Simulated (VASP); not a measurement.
# NbAu3Se2 (C2/m) in VASP: single point with LDA

Aim: the single point of NbAu3Se2 with LDA.

Program: VASP 6.6.1. These are calculated values, not measurements. Logs are shortened: lines on timing, memory, paths and dates and some standing lists are left out, and cuts for length are marked.

**1. The cell of the first run**

Symmetry: C2/m, No. 12, monoclinic system. The conventional cell has a = 15.464 Å, b = 4.081 Å, c = 8.155 Å, α = 90.00°, β = 115.55°, γ = 90.00°. Au (site symmetry m) has 4 Se at 2.43 to 2.91 Å and 5 Au at 2.67 to 2.81 Å within 3.2 Å. Au (site symmetry m) has 4 Se at 2.41 to 3.22 Å and 6 Au at 2.67 to 3.00 Å within 3.3 Å. Within 3.2 Å of Au (site symmetry m) lie 3 Se at 2.46 to 2.56 Å and 7 Au at 2.76 to 3.00 Å. Nb (site symmetry m) has 7 Se at 3.14 to 3.41 Å and 8 Au at 3.56 to 3.88 Å and 3 Nb at 3.92 to 4.08 Å within 4.1 Å. Se (site symmetry m) has 5 Au at 2.41 to 3.22 Å and 4 Nb at 3.14 to 3.41 Å and 1 Se at 3.30 Å within 3.5 Å. Within 3.2 Å of Se (site symmetry m) lie 6 Au at 2.43 to 2.91 Å and 2 Nb at 3.17 Å.

**2. Single point, LDA**

INCAR

```
SYSTEM = NbAu3Se2
  ALGO = Normal
  EDIFF = 1E-6
  ENCUT = 520
  GGA = CA
  ISIF = 2
  ISMEAR = -1
  LASPH = .True.
  LCHARG = .False.
  LREAL = .False.
  LWAVE = .False.
  NBANDS = 70
  NELM = 60
  PREC = Accurate
  SIGMA = 0.1
```

KPOINTS

```
k-points
0
Gamma
  6 6 3
  0 0 0
```

POSCAR

```
NbAu3Se2
1.0
    0.0000000000      4.0814550000      0.0000000000
    7.7318620000     -2.0407270000      0.0000000000
    3.5170330000      0.0000000000     -7.3570920000
Au Nb Se
6 2 4
Direct
    0.6884600000      0.3769200000      0.5598700000
    0.3115400000      0.6230800000      0.4401300000
    0.5946500000      0.1893000000      0.3512900000
    0.4053500000      0.8107000000      0.6487100000
    0.0560500000      0.1121000000      0.6016200000
    0.9439500000      0.8879000000      0.3983800000
    0.1354500000      0.2709000000      0.9526000000
    0.8645500000      0.7291000000      0.0474000000
    0.5151400000      0.0302800000      0.7871400000
    0.4848600000      0.9697200000      0.2128600000
    0.2038300000      0.4076600000      0.2938600000
    0.7961700000      0.5923400000      0.7061400000
```

Potentials or basis: VASP PAW LDA potentials, release 64 (Au, Nb_sv, Se).

On the command line:

```sh
$ cat potpaw_LDA.64/Au/POTCAR potpaw_LDA.64/Nb_sv/POTCAR potpaw_LDA.64/Se/POTCAR > POTCAR
$ mpirun -np 1 vasp_std > vasp.out
```

OUTCAR:

```text
SYSTEM = NbAu3Se2
   EDIFF = 1E-6
   ENCUT = 520
   GGA = CA
   ISIF = 2
   ISMEAR = -1
   LASPH = .True.
   LREAL = .False.
   NELM = 60
   PREC = Accurate

 ion  position               nearest neighbor table
   1  0.688  0.377  0.560-  12 2.43   9 2.52   3 2.67   2 2.67   2 2.67   5 2.81   5 2.81  11 2.91
                            11 2.91   6 3.59
   2  0.312  0.623  0.440-  11 2.43  10 2.52   4 2.67   1 2.67   1 2.67   6 2.81   6 2.81  12 2.91
                            12 2.91   5 3.59
   3  0.595  0.189  0.351-  10 2.41  11 2.56  11 2.56   1 2.67   5 2.76   5 2.76   4 2.89   6 3.00
                             6 3.00
   4  0.405  0.811  0.649-   9 2.41  12 2.56  12 2.56   2 2.67   6 2.76   6 2.76   3 2.89   5 3.00
                             5 3.00
   5  0.056  0.112  0.602-   9 2.46   9 2.46  11 2.56   3 2.76   3 2.76   1 2.81   1 2.81   6 2.87
                             4 3.00   4 3.00   2 3.59
   6  0.944  0.888  0.398-  10 2.46  10 2.46  12 2.56   4 2.76   4 2.76   2 2.81   2 2.81   5 2.87
                             3 3.00   3 3.00   1 3.59
   7  0.135  0.271  0.953-
   8  0.865  0.729  0.047-
   9  0.515  0.030  0.787-   4 2.41   5 2.46   5 2.46   1 2.52
  10  0.485  0.970  0.213-   3 2.41   6 2.46   6 2.46   2 2.52
  11  0.204  0.408  0.294-   2 2.43   3 2.56   3 2.56   5 2.56   1 2.91   1 2.91
  12  0.796  0.592  0.706-   1 2.43   4 2.56   4 2.56   6 2.56   2 2.91   2 2.91

  LATTYP: Found a base centered monoclinic cell.
 ALAT       =    15.4637240000
 B/A-ratio  =     0.2639373931
 C/A-ratio  =     0.5273327312
 COS(beta)  =    -0.4312981796

  Lattice vectors:

 A1 = (  -7.7318620000,  -2.0407280000,   0.0000000000)
 A2 = (  -7.7318620000,   2.0407270000,   0.0000000000)
 A3 = (   3.5170330000,   0.0000000000,  -7.3570920000)

Analysis of symmetry for initial positions (statically):
=====================================================================
 Subroutine PRICEL returns:
 Original cell was already a primitive cell.

 Routine SETGRP: Setting up the symmetry group for a
 base centered monoclinic supercell.

 Subroutine GETGRP returns: Found  4 space group operations
 (whereof  4 operations were pure point group operations)
 out of a pool of  4 trial point group operations.

The static configuration has the point symmetry C_2h.

Analysis of symmetry for dynamics (positions and initial velocities):
=====================================================================
 Subroutine PRICEL returns:
 Original cell was already a primitive cell.

 Routine SETGRP: Setting up the symmetry group for a
 base centered monoclinic supercell.

 Subroutine GETGRP returns: Found  4 space group operations
 (whereof  4 operations were pure point group operations)
 out of a pool of  4 trial point group operations.

The dynamic configuration has the point symmetry C_2h.

 Subroutine INISYM returns: Found  4 space group operations
 (whereof  4 operations are pure point group operations),
 and found     1 'primitive' translations

----------------------------------------------------------------------------------------

                                     Primitive cell

  volume of cell :     232.1696

  direct lattice vectors                    reciprocal lattice vectors
     0.000000000  4.081455000  0.000000000     0.064667460  0.245010664  0.030914061
     7.731862000 -2.040727000  0.000000000     0.129334952  0.000000000  0.061828137
     3.517033000  0.000000000 -7.357092000     0.000000000  0.000000000 -0.135923270

  length of vectors
     4.081455000  7.996640337  8.154527811     0.255279817  0.143353578  0.135923270

  position of ions in fractional coordinates (direct lattice)
     0.688460000  0.376920000  0.559870000
     0.311540000  0.623080000  0.440130000
     0.594650000  0.189300000  0.351290000
     0.405350000  0.810700000  0.648710000
     0.056050000  0.112100000  0.601620000
     0.943950000  0.887900000  0.398380000
     0.135450000  0.270900000  0.952600000
     0.864550000  0.729100000  0.047400000
     0.515140000  0.030280000  0.787140000
     0.484860000  0.969720000  0.212860000
     0.203830000  0.407660000  0.293860000
     0.796170000  0.592340000  0.706140000

  ion indices of the primitive-cell ions
   primitive index   ion index
                 1           1
                 2           2
                 3           3
                 4           4
                 5           5
                 6           6
                 7           7
                 8           8
                 9           9
                10          10
                11          11
                12          12

----------------------------------------------------------------------------------------

 KPOINTS: k-points

Automatic generation of k-mesh.
 Grid dimensions read from file:
 generate k-points for:    6    6    3

 Generating k-lattice:

  Cartesian coordinates                     Fractional coordinates (reciprocal lattice)
     0.010777910  0.040835111  0.005152344     0.166666667 -0.000000000  0.000000000
     0.021555825  0.000000000  0.010304690     0.000000000  0.166666667  0.000000000
     0.000000000  0.000000000 -0.045307757     0.000000000  0.000000000  0.333333333

  Length of vectors
     0.042546636  0.023892263  0.045307757

  Shift w.r.t. Gamma in fractional coordinates (k-lattice)
     0.000000000  0.000000000  0.000000000

 Subroutine IBZKPT returns following result:
 ===========================================

 Found     34 irreducible k-points:

 Following reciprocal coordinates:
            Coordinates               Weight
  0.000000  0.000000  0.000000      1.000000
  0.166667  0.000000 -0.000000      4.000000
  0.333333 -0.000000 -0.000000      4.000000
  0.500000 -0.000000  0.000000      2.000000
  0.000000  0.166667 -0.000000      2.000000
  0.166667  0.166667 -0.000000      4.000000
[... 16 lines left out ...]
  0.500000  0.166667  0.333333      4.000000
 -0.333333  0.166667  0.333333      4.000000
 [... further k-points ...]
   k-points           NKPTS =     34   k-points in BZ     NKDIM =     34   number of bands    NBANDS=     70
   number of dos      NEDOS =    301   number of ions     NIONS =     12
   total plane-waves  NPLWV = 115200
   dimension x,y,z NGX =    30 NGY =   60 NGZ =   64
   dimension x,y,z NGXF=    60 NGYF=  120 NGZF=  128
   ions per type =               6   2   4
   NGX,Y,Z   is equivalent  to a cutoff of  12.22, 12.47, 13.05 a.u.
   NGXF,Y,Z  is equivalent  to a cutoff of  24.44, 24.95, 26.10 a.u.
 SYSTEM =  NbAu3Se2
   PREC   = accura    normal or accurate (medium, high low for compatibility)
   ISTART =      0    job   : 0-new  1-cont  2-samecut
   ICHARG =      2    charge: 1-file 2-atom 10-const
   ISPIN  =      1    spin polarized calculation?
   LNONCOLLINEAR =      F non collinear calculations
   LSORBIT =      F    spin-orbit coupling
   LASPH  =      T    aspherical Exc in radial PAW
   ENCUT  =  520.0 eV  38.22 Ry    6.18 a.u.   7.59 14.87 15.16*2*pi/ulx,y,z
   NELM   =     60;   NELMIN=  2; NELMDL= -5     # of ELM steps
   EDIFF  = 0.1E-05   stopping-criterion for ELM
   LREAL  =      F    real-space projection
   EDIFFG = 0.1E-04   stopping-criterion for IOM
   NSW    =      0    number of steps for IOM
   IBRION =     -1    ionic relax: 0-MD 1-quasi-New 2-CG
   NFREE  =      0    steps in history (QN), initial steepest desc. (CG)
   ISIF   =      2    stress and relaxation
   ISYM   =      2    0-nonsym 1-usesym 2-fastsym
   POTIM  = 0.5000    time-step for ionic-motion
   TEBEG  =    0.0;   TEEND  =   0.0 temperature during run
   PSTRESS=    0.0 pullay stress
   NELECT =     116.0000    total number of electrons
   NUPDOWN=      -1.0000    fix difference up-down
   EMIN   =  10.00;   EMAX   =-10.00  energy-range for DOS
   EFERMI =   0.00;   METHOD = LEGACY
   ISMEAR =    -1;   SIGMA  =   0.10  broadening in eV -4-tet -1-fermi 0-gaus
   EFERMI_NEDOS =   21; number of points for ismear=-14 and -15
   IALGO  =     38    algorithm
   IMIX   =      4    mixing-type and parameters
     AMIX     =   0.40;   BMIX     =  1.00
     AMIX_MAG =   1.60;   BMIX_MAG =  1.00
  volume/ion in A,a.u.               =      19.35       130.56
  Fermi-wavevector in a.u.,A,eV,Ry     =   1.299050  2.454848 22.960237  1.687530
  Thomas-Fermi vector in A             =   2.430338
   LORBIT       =      0    0 simple, 1 ext, 2 COOP (PROOUT), +10 PAW based schemes
   GGA     = CA    functional components
   LHFCALC =     F    Hartree Fock is set to
   AEXX    =    0.0000 exact exchange contribution
   IVDW    =     0    specifies the selected vdW correction
   LEPSILON=     F    determine dielectric tensor
   LRPA    =     F    only Hartree local field effects (RPA)
 non-spin polarized calculation
  energy-cutoff  :      520.00
  volume of cell :      232.17
 maximum number of plane-waves:      6277
   NGX = 15   NGY = 29   NGZ = 31

 number of electron     116.0000000 magnetization

 Free energy of the ion-electron system (eV)
  ---------------------------------------------------
  ext. energy  EPLUGINS =         0.00000000
  ---------------------------------------------------
  free energy    TOTEN  =       -55.22349207 eV

  energy without entropy =      -54.81304192  energy(sigma->0) =      -55.01826699

 E-fermi :   8.6539     XC(G=0): -11.6623

 val. band max:        8.6481019616   @ k =   0.5000  -0.0000   0.3333
 cond. band min:       8.6540467897   @ k =   0.5000  -0.0000   0.0000
 fundamental gap:      0.0059448280
 Fermi energy:         8.6539305089

 k-point     1 :       0.0000    0.0000    0.0000
  band No.  band energies     occupation
      1     -46.9502      2.00000
      2     -46.9492      2.00000
      3     -23.1395      2.00000
      4     -23.1270      2.00000
      5     -23.1239      2.00000
      6     -23.1233      2.00000
[... 62 lines left out ...]
     69      10.7114      0.00000
     70      11.8207      0.00000
[... 1677 lines left out ...]
     69      11.2232      0.00000
     70      11.7530      0.00000

 [... further k-points ...]

------------------------ aborting loop because EDIFF is reached ----------------------------------------

  FORCE on cell =-STRESS in cart. coord.  units (eV):
  Direction    XX          YY          ZZ          XY          YZ          ZX
  --------------------------------------------------------------------------------------
  -------------------------------------------------------------------------------------
  Total       18.7714019     15.4125557     13.9248276      0.0000012      0.0000003     -2.0188734
  in kB      129.5394343    106.3603966     96.0937445      0.0000079      0.0000021    -13.9320293
  external PRESSURE =     110.6645252 kB  Pullay stress =       0.0000000 kB

 VOLUME and BASIS-vectors are now :
 -----------------------------------------------------------------------------
  energy-cutoff  :      520.00
  volume of cell :      232.17
      direct lattice vectors                 reciprocal lattice vectors
     0.000000000  4.081455000  0.000000000     0.064667460  0.245010664  0.030914061
     7.731862000 -2.040727000  0.000000000     0.129334952  0.000000000  0.061828137
     3.517033000  0.000000000 -7.357092000     0.000000000  0.000000000 -0.135923270

 POSITION                                       TOTAL-FORCE (eV/Angst)
 -----------------------------------------------------------------------------------
      4.88337      2.04073     -4.11902         0.400891      0.000000     -0.335467
      6.36552      0.00000     -3.23808        -0.400891     -0.000000      0.335467
      2.69914      2.04073     -2.58447         0.096778      0.000000      1.234952
      8.54976      0.00000     -4.77262        -0.096778     -0.000000     -1.234952
      2.98266      0.00000     -4.42617        -0.377801     -0.000000     -0.586622
      8.26624      2.04073     -2.93092         0.377801      0.000000      0.586622
      5.44489      0.00000     -7.00837        -0.539853     -0.000000     -0.184921
      5.80401      2.04073     -0.34873         0.539853      0.000000      0.184921
      3.00252      2.04073     -5.79106         0.213211     -0.000000     -5.117751
      8.24638      0.00000     -1.56603        -0.213211      0.000000      5.117751
      4.18549      0.00000     -2.16196         0.731980      0.000000      4.463870
      7.06341      2.04073     -5.19514        -0.731980     -0.000000     -4.463870
 -----------------------------------------------------------------------------------
    total drift:                               -0.000000     -0.000000      0.000000

  FREE ENERGIE OF THE ION-ELECTRON SYSTEM (eV)
  ---------------------------------------------------
  free  energy   TOTEN  =       -55.2234920684 eV

  energy  without entropy=      -54.8130419202  energy(sigma->0) =      -55.01826699
```

It took 25 min on 1 thread of Intel Xeon 8259CL, shared host; peak memory 0.56 GiB.

Results:

| Quantity | Value |
| --- | --- |
| Free energy | -55.2235 eV |
| Pressure | 11.1 GPa |
| Largest force | 5.122 eV/Å |
| Band gap on the k mesh | zero (bands 58 and 59 overlap by 0.47 eV) |

Forces in eV/Å, atoms in the order of the input:
```
Au   0.401  0.000 -0.335
Au  -0.401  0.000  0.335
Au   0.097  0.000  1.235
Au  -0.097  0.000 -1.235
Au  -0.378  0.000 -0.587
Au   0.378  0.000  0.587
Nb  -0.540  0.000 -0.185
Nb   0.540  0.000  0.185
Se   0.213  0.000 -5.118
Se  -0.213  0.000  5.118
Se   0.732  0.000  4.464
Se  -0.732  0.000 -4.464
```

Stress tensor (GPa, compression positive):
```
12.95  0.00 -1.39
 0.00 10.64  0.00
-1.39  0.00  9.61
```

Levels at points of the mesh, in eV from the Fermi level:
```csv
k point,band 54,band 55,band 56,band 57,band 58,band 59,band 60,band 61,band 62,band 63
"(0.00, 0.00, 0.00)",-0.98,-0.65,-0.62,-0.56,-0.52,0.02,0.25,0.29,0.35,0.44
"(0.50, 0.00, 0.00)",-1.68,-0.65,-0.31,-0.18,0.00,0.03,0.16,0.46,0.72,0.78
"(0.00, 0.50, 0.00)",-0.97,-0.86,-0.73,-0.34,-0.25,-0.03,0.07,0.48,0.48,0.54
```

Caveat: the cell stands under pressure; spin-orbit coupling is left out, which moves the levels of the heavy elements; forces of over 1 eV/Å act on the atoms, so gaps and moduli don't describe the material at rest.
